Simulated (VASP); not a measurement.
Input of a VASP 6.6.1 run:

The input POSCAR:

```
BP
1.0
    0.0000000000      2.3136819823      2.3136819823
    2.3136819823      0.0000000000      2.3136819823
    2.3136819823      2.3136819823      0.0000000000
B P
1 1
Direct
    0.0000000000      0.0000000000      0.0000000000
    0.2500000000      0.2500000000      0.2500000000
```

The input INCAR.step1:

```
SYSTEM = BP
ALGO = Normal
EDIFF = 1E-5
ENCUT = 520
GGA = PE
ISIF = 2
ISMEAR = 0
LASPH = .TRUE.
LCHARG = .FALSE.
LREAL = .FALSE.
LWAVE = .TRUE.
NBANDS = 11
NELM = 80
PREC = Accurate
SIGMA = 0.01
```

INCAR.step2

```
SYSTEM = BP
ALGO = Normal
EDIFF = 1E-7
ENCUT = 520
GGA = PE
HFSCREEN = 0.2079
ISIF = 2
ISMEAR = 0
ISTART = 1
LASPH = .TRUE.
LCHARG = .FALSE.
LHFCALC = .TRUE.
LREAL = .FALSE.
LWAVE = .FALSE.
NBANDS = 11
NELM = 80
PREC = Accurate
PRECFOCK = Normal
SIGMA = 0.01
```

The input KPOINTS:

```
k-points
0
G
  6 6 6
  0 0 0
```

Potentials or basis: VASP PAW PBE potentials, release 64 (B, P).

The run is started by

```bash
$ cat potpaw_PBE.64/B/POTCAR potpaw_PBE.64/P/POTCAR > POTCAR
$ cp INCAR.step1 INCAR
$ mpirun -np 1 vasp_std > vasp.out
$ cp INCAR.step2 INCAR
$ mpirun -np 1 vasp_std > vasp.out
```

(1) What does it give for the band gap on the k mesh?

(2) Predict the pressure.

Results:

(1) 2.17 eV (least direct gap 4.25 eV).

(2) -10.8 GPa.

Caveat: the cell differs from its parent crystal (strain +2.0%); the cell stands under tension; the PAW data sets were made with another functional, which shifts forces and pressure a little.

Time and hardware: the HSE06 single point behind this (2 atoms in its input) took 16 min of wall time on one MPI rank of Intel Xeon Platinum 8175M (Skylake/Cascade Lake). The host was shared with other jobs, which can slow a run.
